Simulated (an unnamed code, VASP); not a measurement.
# One calculation of WSe2, two programs

File INCAR:

```
PREC = Accurate ; ENCUT = 400
EDIFF = 1E-6 ; ISMEAR = 0
SIGMA = 0.04 ; LREAL = False
LASPH = True ; NELM = 120
ALGO = Normal ; ISIF = 2
LWAVE = False ; LCHARG = False
LDIPOL = True ; IDIPOL = 3
DIPOL = 0.5 0.5 0.380 ; GGA = PS
IVDW = 12 ; NBANDS = 20
GGA_COMPAT = False ; NELMDL = -8
```

Contents of KPOINTS:

```
regular mesh
0
Gamma
  12 12 1
```

The input POSCAR:

```
WSe2
1.0
    3.2108861853      0.0000000000      0.0000000000
   -1.6054430927      2.7807090051      0.0000000000
    0.0000000000      0.0000000000     24.7600000000
Se W
2 1
Direct
    0.6666666667      0.3333333333      0.3115330558
    0.6666666667      0.3333333333      0.4480612528
    0.3333333333      0.6666666667      0.3798105365
```

Input for the unnamed code:

```yaml
crystal:
  lattice:
    - [3.2108861853, 0.0, 0.0]
    - [-1.6054430927, 2.7807090051, 0.0]
    - [0.0, 0.0, 24.76]
  atoms:
    - { symbol: Se, position: [0.6666666667, 0.3333333333, 0.3115330558] }
    - { symbol: W, position: [0.3333333333, 0.6666666667, 0.3798105365] }
    - { symbol: Se, position: [0.6666666667, 0.3333333333, 0.4480612528] }
basis:
  ecutwfc: 420
kpoints:
  mp_grid: { grid: [12, 12, 1] }
hamiltonian:
  xc: pbesol
  dispersion: d3bj
  pseudopotentials: { kind: paw, paw: { folder: soft_1 } }
scf:
  occupations: { method: gaussian, width: 0.04 }
  n_extra_bands: 7
  max_iter: 160
output:
  forces: true
  eigenvalues: true
  write_density: true
  write_potential: true
  elf: true
  volumetric_format: npy
efield:
  axis: 3
  dipole_correction: true
```

Alike in both runs: task single point; functional PBEsol; dispersion D3(BJ); k mesh 12 × 12 × 1; occupations gaussian, width 0.04 eV; no spin polarisation.

```csv
,VASP,unnamed code
version,VASP 6.6.1,unnamed code
potentials or method,"VASP PAW PBE potentials, release 64 (Se, W_sv), cutoff 400 eV","scalar-relativistic, plane waves, PAW"
valence electrons in the cell,26,46
```

```csv
,VASP,unnamed code,unnamed code less VASP
gap on the k mesh at the Fermi level (eV),1.60,1.60,-0.002
least direct gap on the mesh (eV),1.94,1.95,+0.004
rms of the force components (eV/Å),0.049,0.018,-0.0314
```

VASP's potentials were made for PBE, not for PBEsol, and the unnamed code warns of the same on its side. VASP's potentials hold 26 valence electrons a cell and the unnamed code's 46, so a difference there can come from the potentials and not from the codes. The unnamed code's warnings: xc potential rough in thin density.

Neither program's run includes spin-orbit coupling.

Cost of the runs:

|  | unnamed code | VASP |
| --- | --- | --- |
| wall time | 13 s | not given |
| run on | 2 threads | 1 core |
| processor | Intel Xeon Platinum 8259CL (Skylake/Cascade Lake) | Intel Xeon Platinum 8375C (Ice Lake) |
| launch command | `dft run input.yaml --threads 2 --pin off --max-ram 5120MiB --backend cpu --events-out ev --progress --plain --runs-dir out` | `mpirun -np 1 vasp_std > vasp.out` |

Each time is that of a single run on a shared host, so it is rough. A time includes anything else that the run computed. The unnamed code was a development build.
